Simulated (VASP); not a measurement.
# NaH12ClO6 in VASP: a series of runs

Runs on NaH12ClO6. Level: PBEsol. Tasks: single point.

Everything below comes from runs of VASP 6.6.1. Logs are shortened: lines on timing, memory, paths and dates and some standing lists are left out, and cuts for length are marked.

### Step 1. The cell of the first run

The cell holds a disordered packing, 20 atoms: a = 6.628 Å, b = 6.628 Å, c = 6.628 Å, α = 90.00°, β = 90.00°, γ = 90.00°.

### Step 2. Single point, PBEsol

File INCAR:

```
PREC = Accurate ; ENCUT = 520
EDIFF = 1E-6 ; ISMEAR = -1
SIGMA = 0.05 ; LREAL = False
LASPH = True ; NELM = 120
ALGO = Normal ; ISIF = 2
LWAVE = False ; LCHARG = True
GGA = PS ; LELF = True
LVHAR = True ; NBANDS = 47
GGA_COMPAT = False
```

File KPOINTS:

```
regular mesh
0
Gamma
  1 1 1
```

File POSCAR:

```
NaH12ClO6
1.0
    6.6282230000      0.0000000000      0.0000000000
    0.0000000000      6.6282230000      0.0000000000
    0.0000000000      0.0000000000      6.6282230000
O H Na Cl
6 12 1 1
Direct
    0.1063633496      0.5835651577      0.7145203171
    0.3917037794      0.9357259102      0.8050423168
    0.2671153339      0.7823212949      0.1998122272
    0.5890719126      0.4782729851      1.0128204799
    0.7777801079      0.2312837091      0.3644415705
    0.2261692161      0.2564488250      0.5031665350
    0.0837177627      0.5603613518      0.8465466536
    0.0511751038      0.7133133571      0.7669325549
    0.2645203699      0.8644850965      0.7841015609
    0.5160659199      0.8849581555      0.8749705615
    0.2026938442      0.6784322133      0.3071411448
    0.1586850654      0.7958241598      0.0866144667
    0.7141129681      0.5678746777      1.0024707980
    0.5032268830      0.5209088469      0.9002111124
    0.7430045730      0.1585040214      0.2450430530
    0.8269033797      0.0973865846      0.4564722702
    0.2242833411      0.3827722755      0.5876386476
    0.1235776165      0.2732406559      0.4138062343
    0.5301873519      0.4634424641      0.3361685327
    0.9459699832     -0.0559124218     -0.0264475109
```

Potentials or basis: VASP PAW PBE potentials, release 64 (O, H, Na_pv, Cl).

Started as:

```
$ cat potpaw_PBE.64/O/POTCAR potpaw_PBE.64/H/POTCAR potpaw_PBE.64/Na_pv/POTCAR potpaw_PBE.64/Cl/POTCAR > POTCAR
$ mpirun -np 1 vasp_gam > vasp.out
```

OUTCAR:

```text
PREC = Accurate
   ENCUT = 520
   EDIFF = 1E-6
   ISMEAR = -1
   LREAL = False
   LASPH = True
   NELM = 120
   ISIF = 2
   GGA = PS

 ion  position               nearest neighbor table
   1  0.106  0.584  0.715-   7 0.90   8 1.00
   2  0.392  0.936  0.805-   9 0.98  10 1.00
   3  0.267  0.782  0.200-  12 1.04  11 1.08
   4  0.589  0.478  0.013-  14 0.98  13 1.02  19 2.18
   5  0.778  0.231  0.364-  15 0.96  16 1.13  19 2.26
   6  0.226  0.256  0.503-  18 0.91  17 1.01
   7  0.084  0.560  0.847-   1 0.90
   8  0.051  0.713  0.767-   1 1.00
   9  0.265  0.864  0.784-   2 0.98
  10  0.516  0.885  0.875-   2 1.00
  11  0.203  0.678  0.307-   3 1.08
  12  0.159  0.796  0.087-   3 1.04
  13  0.714  0.568  0.002-   4 1.02
  14  0.503  0.521  0.900-   4 0.98
  15  0.743  0.159  0.245-   5 0.96
  16  0.827  0.097  0.456-   5 1.13
  17  0.224  0.383  0.588-   6 1.01
  18  0.124  0.273  0.414-   6 0.91
  19  0.530  0.463  0.336-   4 2.18   5 2.26
  20  0.946  0.944  0.974-

  LATTYP: Found a simple cubic cell.
 ALAT       =     6.6282230000

  Lattice vectors:

 A1 = (   6.6282230000,   0.0000000000,   0.0000000000)
 A2 = (   0.0000000000,   6.6282230000,   0.0000000000)
 A3 = (   0.0000000000,   0.0000000000,   6.6282230000)

Analysis of symmetry for initial positions (statically):
=====================================================================
 Subroutine PRICEL returns:
 Original cell was already a primitive cell.

 Routine SETGRP: Setting up the symmetry group for a
 simple cubic supercell.

 Subroutine GETGRP returns: Found  1 space group operations
 (whereof  1 operations were pure point group operations)
 out of a pool of 48 trial point group operations.

The static configuration has the point symmetry C_1 .

Analysis of symmetry for dynamics (positions and initial velocities):
=====================================================================
 Subroutine PRICEL returns:
 Original cell was already a primitive cell.

 Routine SETGRP: Setting up the symmetry group for a
 simple cubic supercell.

 Subroutine GETGRP returns: Found  1 space group operations
 (whereof  1 operations were pure point group operations)
 out of a pool of 48 trial point group operations.

The dynamic configuration has the point symmetry C_1 .

 Subroutine INISYM returns: Found  1 space group operations
[... 111 lines left out ...]
   EDIFFG = 0.1E-04   stopping-criterion for IOM
   NSW    =      0    number of steps for IOM
   IBRION =     -1    ionic relax: 0-MD 1-quasi-New 2-CG
   NFREE  =      0    steps in history (QN), initial steepest desc. (CG)
   ISIF   =      2    stress and relaxation
   ISYM   =      2    0-nonsym 1-usesym 2-fastsym
   POTIM  = 0.5000    time-step for ionic-motion
   TEBEG  =    0.0;   TEEND  =   0.0 temperature during run
   PSTRESS=    0.0 pullay stress
   NELECT =      62.0000    total number of electrons
   NUPDOWN=      -1.0000    fix difference up-down
   EMIN   =  10.00;   EMAX   =-10.00  energy-range for DOS
   EFERMI =   0.00;   METHOD = LEGACY
   ISMEAR =    -1;   SIGMA  =   0.05  broadening in eV -4-tet -1-fermi 0-gaus
   EFERMI_NEDOS =   21; number of points for ismear=-14 and -15
   IALGO  =     38    algorithm
   IMIX   =      4    mixing-type and parameters
     AMIX     =   0.40;   BMIX     =  1.00
     AMIX_MAG =   1.60;   BMIX_MAG =  1.00
  volume/ion in A,a.u.               =      14.56        98.26
  Fermi-wavevector in a.u.,A,eV,Ry     =   0.977556  1.847313 13.001940  0.955616
  Thomas-Fermi vector in A             =   2.108263
   LORBIT       =      0    0 simple, 1 ext, 2 COOP (PROOUT), +10 PAW based schemes
   GGA     = PS    functional components
   LHFCALC =     F    Hartree Fock is set to
   AEXX    =    0.0000 exact exchange contribution
   IVDW    =     0    specifies the selected vdW correction
   LEPSILON=     F    determine dielectric tensor
   LRPA    =     F    only Hartree local field effects (RPA)
 non-spin polarized calculation
  energy-cutoff  :      520.00
  volume of cell :      291.20
 maximum number of plane-waves:      3905
 NGX is ok and might be reduce to    50

 number of electron      62.0000022 magnetization

 Free energy of the ion-electron system (eV)
  ---------------------------------------------------
  ext. energy  EPLUGINS =         0.00000000
  ---------------------------------------------------
  free energy    TOTEN  =       -91.03873768 eV

  energy without entropy =      -91.03873768  energy(sigma->0) =      -91.03873768

 E-fermi :  -1.8338     XC(G=0):  -6.1055

 val. band max:       -3.0220614336   @ k =   0.0000   0.0000   0.0000
 cond. band min:       0.0797241454   @ k =   0.0000   0.0000   0.0000
 fundamental gap:      3.1017855790
 Fermi energy:        -1.8337862857

 k-point     1 :       0.0000    0.0000    0.0000
  band No.  band energies     occupation
      1     -25.3794      2.00000
      2     -25.3487      2.00000
      3     -25.2967      2.00000
      4     -24.0154      2.00000
      5     -22.8515      2.00000
      6     -22.4925      2.00000
[... 35 lines left out ...]
     42       5.7859      0.00000
     43       6.2090      0.00000
 [bands above 43 left out]

------------------------ aborting loop because EDIFF is reached ----------------------------------------

  FORCE on cell =-STRESS in cart. coord.  units (eV):
  Direction    XX          YY          ZZ          XY          YZ          ZX
  --------------------------------------------------------------------------------------
  -------------------------------------------------------------------------------------
  Total       -1.2197095     -4.9171554      3.8490738     -1.1847277      0.9109877      0.8153017
  in kB       -6.7108211    -27.0541057     21.1775389     -6.5183515      5.0122389      4.4857763
  external PRESSURE =      -4.1957960 kB  Pullay stress =       0.0000000 kB

 VOLUME and BASIS-vectors are now :
 -----------------------------------------------------------------------------
  energy-cutoff  :      520.00
  volume of cell :      291.20
      direct lattice vectors                 reciprocal lattice vectors
     6.628223000  0.000000000  0.000000000     0.150869999  0.000000000  0.000000000
     0.000000000  6.628223000  0.000000000     0.000000000  0.150869999  0.000000000
     0.000000000  0.000000000  6.628223000     0.000000000  0.000000000  0.150869999

 POSITION                                       TOTAL-FORCE (eV/Angst)
 -----------------------------------------------------------------------------------
      0.70500      3.86800      4.73600         0.330814      1.622052     -3.445032
      2.59630      6.20220      5.33600         1.733754      1.085691     -0.424129
      1.77050      5.18540      1.32440        -1.260096     -2.965701      1.905753
      3.90450      3.17010      0.08498         1.649909      1.001550     -0.455082
      5.15530      1.53300      2.41560         1.634842     -3.070233      3.306321
      1.49910      1.69980      3.33510         3.842304      0.836390      2.808167
[... 12 lines left out ...]
      3.51420      3.07180      2.22820        -0.458762     -0.155366      0.269093
      6.27010      6.25762      6.45292        -0.818823     -0.542697     -0.497604
 -----------------------------------------------------------------------------------
    total drift:                               -0.000221     -0.000486      0.000186

  FREE ENERGIE OF THE ION-ELECTRON SYSTEM (eV)
  ---------------------------------------------------
  free  energy   TOTEN  =       -91.0387376799 eV

  energy  without entropy=      -91.0387376798  energy(sigma->0) =      -91.03873768
```

OSZICAR:

```text
N       E                     dE             d eps       ncg     rms          rms(c)
DAV:   1     0.561820562614E+03    0.56182E+03   -0.31014E+04    94   0.119E+03
DAV:   2    -0.347674375848E+02   -0.59659E+03   -0.56523E+03   117   0.309E+02
DAV:   3    -0.999379383294E+02   -0.65171E+02   -0.64722E+02   109   0.113E+02
DAV:   4    -0.101402339003E+03   -0.14644E+01   -0.14578E+01   116   0.202E+01
DAV:   5    -0.101436124028E+03   -0.33785E-01   -0.33758E-01   108   0.287E+00    0.184E+01
DAV:   6    -0.915308462007E+02    0.99053E+01   -0.30705E+01   109   0.295E+01    0.751E+00
DAV:   7    -0.912073088223E+02    0.32354E+00   -0.13852E+00   124   0.574E+00    0.474E+00
DAV:   8    -0.910213637832E+02    0.18595E+00   -0.46078E-01   124   0.390E+00    0.858E-01
DAV:   9    -0.910183587151E+02    0.30051E-02   -0.65031E-02   116   0.143E+00    0.412E-01
DAV:  10    -0.910305851897E+02   -0.12226E-01   -0.19942E-02   108   0.603E-01    0.249E-01
DAV:  11    -0.910342686885E+02   -0.36835E-02   -0.12731E-03   108   0.238E-01    0.152E-01
DAV:  12    -0.910384516375E+02   -0.41829E-02   -0.36254E-03   108   0.324E-01    0.425E-02
DAV:  13    -0.910386755578E+02   -0.22392E-03   -0.34360E-04   116   0.112E-01    0.228E-02
DAV:  14    -0.910387326853E+02   -0.57127E-04   -0.91139E-05   108   0.456E-02    0.137E-02
DAV:  15    -0.910387350009E+02   -0.23156E-05   -0.26974E-05   116   0.327E-02    0.893E-03
DAV:  16    -0.910387371970E+02   -0.21961E-05   -0.74241E-06   108   0.144E-02    0.389E-03
DAV:  17    -0.910387376799E+02   -0.48294E-06   -0.15872E-06    84   0.609E-03
   1 F= -.91038738E+02 E0= -.91038738E+02  d E =-.118487E-09
```

stdout:

```text
POSCAR found type information on POSCAR O H NaCl
 POSCAR found :  4 types and      20 ions
 scaLAPACK will be used
 -----------------------------------------------------------------------------
|                                                                             |
|                                                                             |
|     You have a (more or less) 'large supercell' and for larger cells it     |
|     might be more efficient to use real-space projection operators.         |
|     Therefore, try LREAL= Auto in the INCAR file.                           |
|     Mind: For very accurate calculation, you might also keep the            |
|     reciprocal projection scheme (i.e. LREAL=.FALSE.).                      |
|                                                                             |
 -----------------------------------------------------------------------------

 -----------------------------------------------------------------------------
|                                                                             |
|                                                                             |
|     You enforced a specific xc type in the INCAR file but a different       |
|     I HOPE YOU KNOW WHAT YOU ARE DOING!                                     |
|                                                                             |
 -----------------------------------------------------------------------------

 LDA part: xc-table for (Slater+PW92), standard interpolation
 POSCAR, INCAR and KPOINTS ok, starting setup
 FFT: planning ... GRIDC
 FFT: planning ... GRID_SOFT
 FFT: planning ... GRID
 WAVECAR not read
 entering main loop
```

It took 35 s on 1 thread of Intel Xeon 8481C, shared host; peak memory 0.33 GiB.

What came out:

```
Free energy   : -91.0387 eV
Pressure      : -0.4 GPa
Largest force : 6.477 eV/Å
```

Forces in eV/Å, atoms in the order of the input:
```
O    0.331  1.622 -3.445
O    1.734  1.086 -0.424
O   -1.260 -2.966  1.906
O    1.650  1.002 -0.455
O    1.635 -3.070  3.306
O    3.842  0.836  2.808
H   -0.097 -3.602  5.382
H   -0.591  2.196 -1.734
H    0.999 -0.458  0.670
H   -1.970 -0.278 -0.466
H    0.935  2.400 -2.303
H    0.680  0.310  1.380
H   -1.386 -0.777 -0.105
H    0.046  0.019  0.303
H   -0.125 -0.630 -1.578
H   -1.243  3.655 -1.932
H   -0.549 -1.041 -0.357
H   -3.353  0.395 -2.728
Na  -0.459 -0.155  0.269
Cl  -0.819 -0.543 -0.498
```

Stress tensor (GPa, compression positive):
```
-0.67 -0.65  0.45
-0.65 -2.71  0.50
 0.45  0.50  2.12
```

Caveat: the k points lie up to 0.95 Å⁻¹ apart, too coarse for converged energies, forces and pressures; the PAW data sets were made with another functional, which shifts forces and pressure a little.

### Step 3. Single point, PBEsol

File INCAR:

```
ALGO = Normal ; EDIFF = 1E-6
ENCUT = 520 ; GGA = PS
GGA_COMPAT = F ; ISIF = 2
ISMEAR = -1 ; LASPH = T
LCHARG = T ; LELF = T
LREAL = F ; LVHAR = T
LWAVE = F ; NBANDS = 47
NELM = 120 ; PREC = Accurate
SIGMA = 0.05
```

File KPOINTS:

```
k-points
0
Gamma
  1 1 1
```

File POSCAR:

```
NaH12ClO6
1.0
    6.6282230000      0.0000000000      0.0000000000
    0.0000000000      6.6282230000      0.0000000000
    0.0000000000      0.0000000000      6.6282230000
O H Na Cl
6 12 1 1
Direct
    0.0112096410      0.5964645426      0.7142185771
    0.4902520630      1.0890400036      0.7867568728
    0.2330941491      0.7168286281      0.3000804288
    0.4929677230      0.4440405822      0.8876738154
    0.7976798608      0.1748432423      0.3577882036
    0.1567539294      0.3343279187      0.4517500392
    0.0695510697      0.7166023231      0.6798503913
   -0.1124283235      0.5921949216      0.8143057347
    0.3691638015      1.0134390469      0.7368943380
    0.5630015767      0.9519444352      0.8102624188
    0.1333690795      0.6908789882      0.4031095514
    0.1558185354      0.7763015819      0.1777399463
    0.6194118695      0.4692660461      0.8151506067
    0.5096992060      0.3019059558      0.8392596326
    0.8588123846      0.0858902907      0.1833221363
    0.7731333119      0.0224947169      0.4183021603
    0.0658396677      0.3898179044      0.5630015767
    0.0585224728      0.3314463017      0.3402269356
    0.4388204802      0.4599573672      0.3639587865
    0.8798738365     -0.0299778689     -0.0344436209
```

Potentials or basis: VASP PAW PBE potentials, release 64 (O, H, Na_pv, Cl).

Started as:

```
$ cat potpaw_PBE.64/O/POTCAR potpaw_PBE.64/H/POTCAR potpaw_PBE.64/Na_pv/POTCAR potpaw_PBE.64/Cl/POTCAR > POTCAR
$ mpirun -np 1 vasp_gam > vasp.out
```

It took 32 s on 1 thread of Intel Xeon (Emerald Rapids), shared host; peak memory 0.33 GiB.

It converged, with:

* Free energy: -90.9687 eV
* Pressure: -1.7 GPa
* Largest force: 6.199 eV/Å

Forces in eV/Å, atoms in the order of the input:
```
O   -3.570 -4.699  1.897
O   -0.600 -4.918 -0.963
O   -0.467  1.294 -2.046
O    1.197  0.371 -0.649
O   -0.048 -4.656 -1.354
O   -1.001  0.481  0.780
H    0.643  3.597  0.219
H    2.778  1.306 -1.754
H   -0.024  1.750  0.043
H    0.447  2.576  0.413
H   -0.596 -0.230 -0.047
H    0.873 -0.603  1.706
H    0.197  1.269  0.336
H   -1.371 -0.727  0.863
H   -1.163  1.336  1.864
H    0.432  3.800 -1.003
H    1.048 -0.380 -0.622
H   -0.028 -0.710  0.285
Na   0.751 -0.448 -0.439
Cl   0.501 -0.411  0.470
```

Stress tensor (GPa, compression positive):
```
-0.68  1.71  1.31
 1.71 -0.78  0.30
 1.31  0.30 -3.65
```

Levels at points of the mesh, in eV from the Fermi level:
```csv
k point,band 27,band 28,band 29,band 30,band 31,band 32,band 33,band 34,band 35,band 36
"(0.00, 0.00, 0.00)",-2.63,-2.55,-2.44,-1.95,-1.22,1.30,3.93,4.15,4.63,5.09
```

Caveat: the k points lie up to 0.95 Å⁻¹ apart, too coarse for converged energies, forces and pressures; the PAW data sets were made with another functional, which shifts forces and pressure a little.
